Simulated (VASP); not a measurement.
## W8C9F2: single point with PBE

W8C9F2, a slab with vacuum:

```
CELL_PARAMETERS angstrom
5.78680 0.00000 0.00000
-2.89340 5.01152 0.00000
0.00000 0.00000 17.24725
ATOMIC_POSITIONS crystal
W 0.00000 0.00000 0.05798
W 0.02169 0.02049 0.21992
W 0.00000 0.50001 0.05798
W 0.01101 0.51956 0.22472
W 0.50000 0.00000 0.05798
W 0.52136 0.00820 0.23783
W 0.50000 0.50001 0.05798
W 0.49374 0.49550 0.22043
C 0.32983 0.19349 0.12100
C 0.31017 0.14267 0.28344
C 0.35239 0.67776 0.13927
C 0.34793 0.68217 0.29913
C 0.80479 0.17835 0.12743
C 0.87025 0.21572 0.30229
C 0.84677 0.67618 0.13758
C 0.81351 0.70320 0.28637
C 0.92510 0.28498 0.38800
F 0.78941 0.35392 0.42836
F 0.04915 0.18298 0.42832
```

```
Program             : VASP 6.6.1
Task                : single point
Functional          : PBE
Potentials or basis : VASP PAW PBE potentials, release 64 (W_sv, C, F)
Cutoff              : 520 eV
k mesh              : 2 × 2 × 1
Occupations         : fermi-dirac, width 0.1 eV
Spin                : no spin polarisation
```

```
Largest force          : 6.961 eV/Å
Band gap on the k mesh : zero (bands 81 and 82 overlap by 0.43 eV)
```

Forces on the atoms (eV/Å):
```
W   -1.236 -0.233 -1.663
W   -3.974 -1.473 -0.312
W    0.011  1.170 -0.322
W   -0.452  1.091 -0.555
W   -0.808 -0.560 -0.340
W   -0.767 -0.285 -2.818
W   -0.101  2.687 -2.303
W    0.641  1.422  1.629
C    0.955 -2.091  3.121
C    2.263  2.204  3.008
C   -1.098 -0.226 -0.729
C    0.017 -0.344 -0.640
C    3.133  0.196  2.789
C    0.604 -0.985  3.531
C   -0.391 -0.427 -0.801
C    1.448 -0.800  0.173
C    1.755 -3.227 -5.912
F   -1.675  1.097  1.815
F   -0.326  0.785  0.329
```

Levels at points of the mesh, in eV from the Fermi level:
```
           k point  band 78  band 79  band 80  band 81  band 82  band 83  band 84  band 85  band 86  band 87
(0.00, 0.00, 0.00)    -0.09     0.02     0.10     0.18     0.39     0.51     0.99     1.28     1.55     1.76
(0.50, 0.00, 0.00)    -1.12    -0.87    -0.52    -0.45    -0.17     0.32     0.76     1.00     1.13     1.21
(0.00, 0.50, 0.00)    -1.28    -1.02    -0.69    -0.56    -0.03     0.62     0.68     0.86     1.03     1.20
(0.50, 0.50, 0.00)    -1.13    -0.94    -0.72    -0.42    -0.26     0.34     0.96     1.07     1.12     1.19
```

Run time: 7.1 min on 1 thread of Intel(R) Xeon(R) 6975P-C (Granite Rapids), on a shared host, peak memory 0.66 GiB.

Caveat: the k points lie up to 0.63 Å⁻¹ apart; the atoms stand as in a frame of molecular dynamics; there is no dipole correction, which matters where the two faces differ; spin-orbit coupling is left out, which moves the levels of the heavy elements.
